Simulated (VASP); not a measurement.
# Cr in VASP: a series of runs

The runs below take Cr through single point, with PBEsol.

Everything below comes from runs of VASP 6.6.1. Logs are shortened: lines on timing, memory, paths and dates and some standing lists are left out, and cuts for length are marked.

## (1) The cell of the first run

The typed cell holds 1 atom: a = 2.569 Å, b = 2.569 Å, c = 2.569 Å, α = 120.00°, β = 120.00°, γ = 90.01°.

## (2) Single point, PBEsol

Input file INCAR:

```
  PREC = Accurate
  ENCUT = 520
  EDIFF = 1E-6
  ISMEAR = 0
  SIGMA = 0.15
  LREAL = F
  LASPH = T
  NELM = 60
  ALGO = Fast
  ISIF = 2
  LWAVE = F
  LCHARG = F
  GGA = PS
  NBANDS = 12
```

Input file KPOINTS:

```
Automatic mesh
0
Gamma
  26 26 26
```

Input file POSCAR:

```
Cr
1.0
   -1.2846960778      1.2846960778      1.8165602540
    1.2846960778     -1.2846960778      1.8165602540
    1.2846960778      1.2846960778     -1.8165602540
Cr
1
Direct
    0.0000000000      0.0000000000      0.0000000000
```

Potentials or basis: VASP PAW PBE potentials, release 64 (Cr_pv).

On the command line:

```
cat potpaw_PBE.64/Cr_pv/POTCAR > POTCAR
mpirun -np 1 vasp_std > vasp.out
```

OUTCAR:

```text
PREC = Accurate
   ENCUT = 520
   EDIFF = 1E-6
   ISMEAR = 0
   LREAL = F
   LASPH = T
   NELM = 60
   ISIF = 2
   GGA = PS

 ion  position               nearest neighbor table
   1  0.000  0.000  0.000-

  LATTYP: Found a body centered tetragonal cell.
 ALAT       =     2.5693921556
 C/A-ratio  =     1.4140000000

  Lattice vectors:

 A1 = (  -1.2846960778,   1.2846960778,   1.8165602540)
 A2 = (   1.2846960778,  -1.2846960778,   1.8165602540)
 A3 = (   1.2846960778,   1.2846960778,  -1.8165602540)

Analysis of symmetry for initial positions (statically):
=====================================================================
 Subroutine PRICEL returns:
 Original cell was already a primitive cell.

 Routine SETGRP: Setting up the symmetry group for a
 body centered tetragonal supercell.

 Subroutine GETGRP returns: Found 16 space group operations
 (whereof 16 operations were pure point group operations)
 out of a pool of 16 trial point group operations.

The static configuration has the point symmetry D_4h.

Analysis of symmetry for dynamics (positions and initial velocities):
=====================================================================
 Subroutine PRICEL returns:
 Original cell was already a primitive cell.

 Routine SETGRP: Setting up the symmetry group for a
 body centered tetragonal supercell.

 Subroutine GETGRP returns: Found 16 space group operations
 (whereof 16 operations were pure point group operations)
 out of a pool of 16 trial point group operations.

The dynamic configuration has the point symmetry D_4h.

 Subroutine INISYM returns: Found 16 space group operations
 (whereof 16 operations are pure point group operations),
 and found     1 'primitive' translations

----------------------------------------------------------------------------------------

                                     Primitive cell

  volume of cell :      11.9925

  direct lattice vectors                    reciprocal lattice vectors
    -1.284696078  1.284696078  1.816560254     0.000000000  0.389197109  0.275245481
     1.284696078 -1.284696078  1.816560254     0.389197109  0.000000000  0.275245481
     1.284696078  1.284696078 -1.816560254     0.389197109  0.389197109  0.000000000

  length of vectors
     2.569198159  2.569198159  2.569198159     0.476691163  0.476691163  0.550407831

  position of ions in fractional coordinates (direct lattice)
     0.000000000  0.000000000  0.000000000

  ion indices of the primitive-cell ions
   primitive index   ion index
                 1           1

----------------------------------------------------------------------------------------

 KPOINTS: Automatic mesh

Automatic generation of k-mesh.
 Grid dimensions read from file:
 generate k-points for:   26   26   26

 Generating k-lattice:

  Cartesian coordinates                     Fractional coordinates (reciprocal lattice)
     0.000000000  0.014969120  0.010586365     0.038461538  0.000000000  0.000000000
     0.014969120  0.000000000  0.010586365     0.000000000  0.038461538  0.000000000
     0.014969120  0.014969120  0.000000000     0.000000000  0.000000000  0.038461538

  Length of vectors
     0.018334275  0.018334275  0.021169532

  Shift w.r.t. Gamma in fractional coordinates (k-lattice)
     0.000000000  0.000000000  0.000000000

 Subroutine IBZKPT returns following result:
 ===========================================

 Found   1330 irreducible k-points:

 Following reciprocal coordinates:
            Coordinates               Weight
  0.000000  0.000000  0.000000      1.000000
  0.038462 -0.000000  0.000000      8.000000
  0.076923 -0.000000  0.000000      8.000000
  0.115385 -0.000000  0.000000      8.000000
  0.153846  0.000000  0.000000      8.000000
  0.192308 -0.000000  0.000000      8.000000
[... 16 lines left out ...]
  0.346154  0.038462  0.000000     16.000000
  0.384615  0.038462  0.000000     16.000000
 [... further k-points ...]
   k-points           NKPTS =   1330   k-points in BZ     NKDIM =   1330   number of bands    NBANDS=     12
   number of dos      NEDOS =    301   number of ions     NIONS =      1
   total plane-waves  NPLWV =   8000
   dimension x,y,z NGX =    20 NGY =   20 NGZ =   20
   dimension x,y,z NGXF=    40 NGYF=   40 NGZF=   40
   ions per type =               1
   NGX,Y,Z   is equivalent  to a cutoff of  12.94, 12.94, 12.94 a.u.
   NGXF,Y,Z  is equivalent  to a cutoff of  25.88, 25.88, 25.88 a.u.
 SYSTEM =  unknown system
   PREC   = accura    normal or accurate (medium, high low for compatibility)
   ISTART =      0    job   : 0-new  1-cont  2-samecut
   ICHARG =      2    charge: 1-file 2-atom 10-const
   ISPIN  =      1    spin polarized calculation?
   LNONCOLLINEAR =      F non collinear calculations
   LSORBIT =      F    spin-orbit coupling
   LASPH  =      T    aspherical Exc in radial PAW
   ENCUT  =  520.0 eV  38.22 Ry    6.18 a.u.   4.78  4.78  4.78*2*pi/ulx,y,z
   NELM   =     60;   NELMIN=  2; NELMDL= -5     # of ELM steps
   EDIFF  = 0.1E-05   stopping-criterion for ELM
   LREAL  =      F    real-space projection
   EDIFFG = 0.1E-04   stopping-criterion for IOM
   NSW    =      0    number of steps for IOM
   IBRION =     -1    ionic relax: 0-MD 1-quasi-New 2-CG
   NFREE  =      0    steps in history (QN), initial steepest desc. (CG)
   ISIF   =      2    stress and relaxation
   ISYM   =      2    0-nonsym 1-usesym 2-fastsym
   POTIM  = 0.5000    time-step for ionic-motion
   TEBEG  =    0.0;   TEEND  =   0.0 temperature during run
   PSTRESS=    0.0 pullay stress
   NELECT =      12.0000    total number of electrons
   NUPDOWN=      -1.0000    fix difference up-down
   EMIN   =  10.00;   EMAX   =-10.00  energy-range for DOS
   EFERMI =   0.00;   METHOD = LEGACY
   ISMEAR =     0;   SIGMA  =   0.15  broadening in eV -4-tet -1-fermi 0-gaus
   EFERMI_NEDOS =   21; number of points for ismear=-14 and -15
   IALGO  =     68    algorithm
   IMIX   =      4    mixing-type and parameters
     AMIX     =   0.40;   BMIX     =  1.00
     AMIX_MAG =   1.60;   BMIX_MAG =  1.00
  volume/ion in A,a.u.               =      11.99        80.93
  Fermi-wavevector in a.u.,A,eV,Ry     =   1.637439  3.094310 36.480015  2.681205
  Thomas-Fermi vector in A             =   2.728578
   LORBIT       =      0    0 simple, 1 ext, 2 COOP (PROOUT), +10 PAW based schemes
   GGA     = PS    functional components
   LHFCALC =     F    Hartree Fock is set to
   AEXX    =    0.0000 exact exchange contribution
   IVDW    =     0    specifies the selected vdW correction
   LEPSILON=     F    determine dielectric tensor
   LRPA    =     F    only Hartree local field effects (RPA)
 non-spin polarized calculation
 RMM-DIIS sequential band-by-band and
 Gauss-broadening in eV      SIGMA  =   0.15
  energy-cutoff  :      520.00
  volume of cell :       11.99
 maximum number of plane-waves:       332
   NGX =  9   NGY =  9   NGZ =  9

 number of electron      12.0000008 magnetization

 Free energy of the ion-electron system (eV)
  ---------------------------------------------------
  ext. energy  EPLUGINS =         0.00000000
  ---------------------------------------------------
  free energy    TOTEN  =        -9.82310680 eV

  energy without entropy =       -9.80152733  energy(sigma->0) =       -9.81231707

 E-fermi :  10.0452     XC(G=0): -13.6017

 val. band max:       10.0406722155   @ k =  -0.3462   0.4231   0.3462
 cond. band min:      10.0464416539   @ k =  -0.1538  -0.4231   0.1154
 fundamental gap:      0.0057694384
 Fermi energy:        10.0452143201

 k-point     1 :       0.0000    0.0000    0.0000
  band No.  band energies     occupation
      1     -32.1888      2.00000
      2     -32.1888      2.00000
      3     -32.1887      2.00000
      4       2.5583      2.00000
      5       9.6326      1.99990
      6       9.6326      1.99990
      7       9.6338      1.99989
      8      11.3441      0.00000
      9      11.3456      0.00000
     10      17.5390      0.00000
     11      29.7989      0.00000
     12      35.3045      0.00000

 k-point     2 :       0.0385   -0.0000    0.0000
  band No.  band energies     occupation
      1     -32.2013      2.00000
      2     -32.1904      2.00000
      3     -32.1903      2.00000
      4       2.6183      2.00000
      5       9.6041      1.99997
      6       9.6528      1.99978
      7       9.6537      1.99978
      8      11.3325      0.00000
      9      11.3340      0.00000
     10      17.5390      0.00000
     11      29.8226      0.00000
     12      34.7609      0.00000

 k-point     3 :       0.0769   -0.0000    0.0000
  band No.  band energies     occupation
      1     -32.2379      2.00000
      2     -32.1950      2.00000
      3     -32.1949      2.00000
      4       2.7960      2.00000
      5       9.5217      2.00000
      6       9.7098      1.99843
      7       9.7107      1.99839
      8      11.3020      0.00000
      9      11.3035      0.00000
     10      17.5389      0.00000
     11      29.8585      0.00000
     12      33.4797      0.00000
[... 286 lines left out ...]
 k-point    23 :       0.3462    0.0385    0.0000
  band No.  band energies     occupation
      1     -32.8651      2.00000
      2     -32.2910      2.00000
      3     -32.2711      2.00000
      4       5.9228      2.00000
      5       9.4348      2.00000
      6       9.6607      1.99971
      7       9.7009      1.99883
      8      11.9648      0.00000
      9      12.3006      0.00000
     10      17.5378      0.00000
     11      22.0320      0.00000
     12      29.4048      0.00000

 k-point    24 :       0.3846    0.0385    0.0000
  band No.  band energies     occupation
      1     -32.9314      2.00000
      2     -32.2985      2.00000
      3     -32.2815      2.00000
      4       6.0967      2.00000
      5       9.5522      2.00000
      6       9.6210      1.99994
      7       9.9000      1.82896
      8      12.1938      0.00000
      9      12.5088      0.00000
     10      17.5372      0.00000
     11      20.8815      0.00000
     12      29.1018      0.00000

 [... further k-points ...]

------------------------ aborting loop because EDIFF is reached ----------------------------------------

  FORCE on cell =-STRESS in cart. coord.  units (eV):
  Direction    XX          YY          ZZ          XY          YZ          ZX
  --------------------------------------------------------------------------------------
  -------------------------------------------------------------------------------------
  Total       -0.8385609     -0.8385609     -0.8421184      0.0000000      0.0000000      0.0000000
  in kB     -112.0300677   -112.0300677   -112.5053414      0.0000000      0.0000000      0.0000000
  external PRESSURE =    -112.1884922 kB  Pullay stress =       0.0000000 kB

 VOLUME and BASIS-vectors are now :
 -----------------------------------------------------------------------------
  energy-cutoff  :      520.00
  volume of cell :       11.99
      direct lattice vectors                 reciprocal lattice vectors
    -1.284696078  1.284696078  1.816560254     0.000000000  0.389197109  0.275245481
     1.284696078 -1.284696078  1.816560254     0.389197109  0.000000000  0.275245481
     1.284696078  1.284696078 -1.816560254     0.389197109  0.389197109  0.000000000

 POSITION                                       TOTAL-FORCE (eV/Angst)
 -----------------------------------------------------------------------------------
      0.00000      0.00000      0.00000         0.000000      0.000000      0.000000
 -----------------------------------------------------------------------------------
    total drift:                                0.000000     -0.000000      0.000000

  FREE ENERGIE OF THE ION-ELECTRON SYSTEM (eV)
  ---------------------------------------------------
  free  energy   TOTEN  =        -9.8231068001 eV

  energy  without entropy=       -9.8015273341  energy(sigma->0) =       -9.81231707
```

It took 95 s on 1 thread of Intel Xeon Platinum 8488C (Sapphire Rapids), shared host; peak memory 0.28 GiB.

What came out:

```yaml
Free_energy: -9.8231 eV
Pressure: -11.2 GPa
Band_gap_on_the_k_mesh: zero (band 6 reaches 12.50 eV, above the bottom of band 7 at 9.63 eV)
```

Levels at points of the mesh, in eV from the Fermi level:
```csv
k point,band 2,band 3,band 4,band 5,band 6,band 7,band 8,band 9,band 10,band 11
"(0.00, 0.00, 0.00)",-42.23,-42.23,-7.49,-0.41,-0.41,-0.41,1.30,1.30,7.49,19.75
"(0.50, 0.00, 0.00)",-42.34,-42.34,-3.87,-0.55,-0.55,0.81,2.51,2.51,7.49,9.25
"(0.50, 0.50, 0.00)",-42.53,-42.53,-4.07,-3.22,2.46,2.83,2.83,3.65,7.49,12.24
"(0.50, 0.50, 0.50)",-42.53,-42.53,-4.07,-3.22,2.46,2.83,2.83,3.65,7.49,12.24
```

Caveat: the PAW data sets were made with another functional, which shifts forces and pressure a little; the run has no spin polarisation.

## (3) Single point, PBEsol

Input file INCAR:

```
PREC = Accurate
ENCUT = 520
EDIFF = 1E-7
ISMEAR = 0
SIGMA = 0.15
LREAL = False
LASPH = True
NELM = 100
ALGO = Fast
ISIF = 2
LWAVE = False
LCHARG = False
GGA = PS
NBANDS = 12
```

KPOINTS is that of step 2.

Input file POSCAR:

```
Cr
1.0
   -1.2596593511      1.2596593511      1.8894890267
    1.2596593511     -1.2596593511      1.8894890267
    1.2596593511      1.2596593511     -1.8894890267
Cr
1
Direct
    0.0000000000      0.0000000000      0.0000000000
```

Potentials or basis: VASP PAW PBE potentials, release 64 (Cr_pv).

On the command line:

```
cat potpaw_PBE.64/Cr_pv/POTCAR > POTCAR
mpirun -np 1 vasp_std > vasp.out
```

Wall time 2 min (1 thread of Intel Xeon Platinum 8488C (Sapphire Rapids), shared host); peak memory 0.28 GiB.

Results (log left out):

```
Free energy            : -9.8452 eV
Pressure               : -11.5 GPa
Band gap on the k mesh : zero (band 6 reaches 12.53 eV, above the bottom of band 7 at 9.77 eV)
```

Stress tensor (GPa, compression positive):
```
-15.77   0.00   0.00
  0.00 -15.77   0.00
  0.00   0.00  -2.82
```

Levels at points of the mesh, in eV from the Fermi level:
| k point | band 3 | band 4 | band 5 | band 6 | band 7 | band 8 | band 9 | band 10 |
| --- | --- | --- | --- | --- | --- | --- | --- | --- |
| (0.00, 0.00, 0.00) | -42.28 | -7.53 | -0.81 | -0.28 | -0.28 | 0.91 | 1.53 | 7.43 |
| (0.50, 0.00, 0.00) | -42.36 | -3.93 | -0.87 | -0.33 | 0.77 | 2.33 | 2.55 | 7.42 |
| (0.50, 0.50, 0.00) | -42.58 | -4.13 | -3.30 | 2.36 | 2.55 | 3.00 | 4.08 | 7.43 |
| (0.50, 0.50, 0.50) | -42.52 | -4.12 | -3.20 | 2.43 | 2.71 | 2.73 | 2.73 | 7.43 |

Caveat: the PAW data sets were made with another functional, which shifts forces and pressure a little; the run has no spin polarisation.
